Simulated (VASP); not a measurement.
# PbS: single point with PBE

Crystal: PbS.

```
Pb S
1.0
    -2.12435    2.12435    3.00480
     2.12435   -2.12435    3.00480
     2.12435    2.12435   -3.00480
Pb S
1 1
Direct
  0.50109 0.50109 0.00000
  0.00027 0.00027 0.00000
```

```
Program                : VASP 6.6.1
Task                   : single point
Functional             : PBE
Potentials or basis    : VASP PAW PBE potentials, release 64 (Pb_d, S)
Cutoff                 : 520 eV
k mesh                 : 10 × 10 × 10
Occupations            : gaussian, width 0.02 eV
Spin                   : no spin polarisation
Dipole correction      : no
Further INCAR settings : ALGO = Normal; EDIFF = 1e-06; NBANDS = 17
```

| Quantity | Value |
| --- | --- |
| Pressure | -0.1 GPa |
| Band gap on the k mesh | 0.50 eV |

Levels at points of the mesh, in eV from the valence-band top:
| k point | band 8 | band 9 | band 10 | band 11 | band 12 | band 13 |
| --- | --- | --- | --- | --- | --- | --- |
| (0.00, 0.00, 0.00) | -1.94 | -1.94 | -1.94 | 5.13 | 5.14 | 5.14 |
| (0.50, 0.00, 0.00) | -1.58 | -1.58 | 0.00 | 0.50 | 2.08 | 2.08 |
| (0.50, 0.50, 0.00) | -4.83 | -3.15 | -3.15 | 4.07 | 5.48 | 5.57 |
| (0.50, 0.50, 0.50) | -4.83 | -3.15 | -3.15 | 4.07 | 5.48 | 5.58 |

Run time: 49 s on 1 thread of Intel(R) Xeon(R) Platinum 8259CL CPU @ 2.50GHz (Skylake/Cascade Lake), on a shared host, peak memory 0.23 GiB.

Caveat: spin-orbit coupling is left out, which moves the levels of the heavy elements. A k mesh can miss the band edges.
